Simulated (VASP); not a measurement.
Set up this calculation in VASP 6.6.1, as the native input.

```
Task                   : relaxation of cell and atoms
Functional             : PBE
Potentials or basis    : VASP PAW PBE potentials, release 64 (Ho_3, B, N), 4f in core
Cutoff                 : 600 eV
k mesh                 : 6 × 6 × 6
Occupations            : gaussian, width 0.1 eV
Spin                   : no spin polarisation
Dipole correction      : no
Further INCAR settings : ALGO = Normal; EDIFF = 1e-07; IBRION = 2; EDIFFG = -0.01; NSW = 100; ISIF = 3
```

The structure of Ho2BN3 lies in POSCAR:

```
Ho2BN3
1.0
    7.2057305290      0.0000000000      0.0000000000
   -3.6028652645      6.2403456909      0.0000000000
    0.0000000000      0.0000000000      6.2778497140
Ho B N
2 1 3
Direct
    0.3333333333      0.6666666667      0.0000000000
    0.6666666667      0.3333333333      0.0000000000
    0.0000000000      0.0000000000      0.0000000000
    0.5000000000      0.0000000000      0.0000000000
    0.0000000000      0.5000000000      0.0000000000
    0.5000000000      0.5000000000      0.0000000000
```

The cell was generated, and may not be a known phase.

These files were run (other wordings do the same):

INCAR

```
SYSTEM = Ho2BN3
  PREC = Accurate
  ENCUT = 600
  EDIFF = 1E-7
  ISMEAR = 0
  SIGMA = 0.1
  LREAL = .False.
  LASPH = .True.
  NELM = 200
  ALGO = Normal
  ISIF = 3
  LWAVE = .False.
  LCHARG = .False.
  GGA = PE
  IBRION = 2
  NSW = 100
  EDIFFG = -0.01
  GGA_COMPAT = .False.
  NELMIN = 4
  LMAXMIX = 6
```

KPOINTS

```
Automatic mesh
0
Gamma
  6 6 6
  0 0 0
```

Potentials or basis: VASP PAW PBE potentials, release 64 (Ho_3, B, N), 4f in core.

Launch:

```bash
$ cat potpaw_PBE.64/Ho_3/POTCAR potpaw_PBE.64/B/POTCAR potpaw_PBE.64/N/POTCAR > POTCAR
$ mpirun -np 1 vasp_std > vasp.out
```

It gave:

```yaml
Relaxed_cell: a = 7.238 Å, b = 7.238 Å, c = 6.276 Å, α = 90.00°, β = 90.00°, γ = 120.00°
Space_group_after_relaxing_to_0.1_Å: P6/mmm (No. 191)
Energy_gained_by_relaxing: 0.7 meV/atom
Ionic_steps: 3
Pressure_after_relaxing: 0.0 GPa
Band_gap_on_the_k_mesh: zero (bands 18 and 19 overlap by 0.37 eV)
```

Caveat: spin-orbit coupling is left out, which moves the levels of the heavy elements; the 4f electrons are frozen in the core, so they carry no moment and show no levels; the run has no spin polarisation.

Wall time 27 min on 1 thread of AMD EPYC 7R43 64-Core Processor (Zen 3) (shared host), peak memory 0.52 GiB.
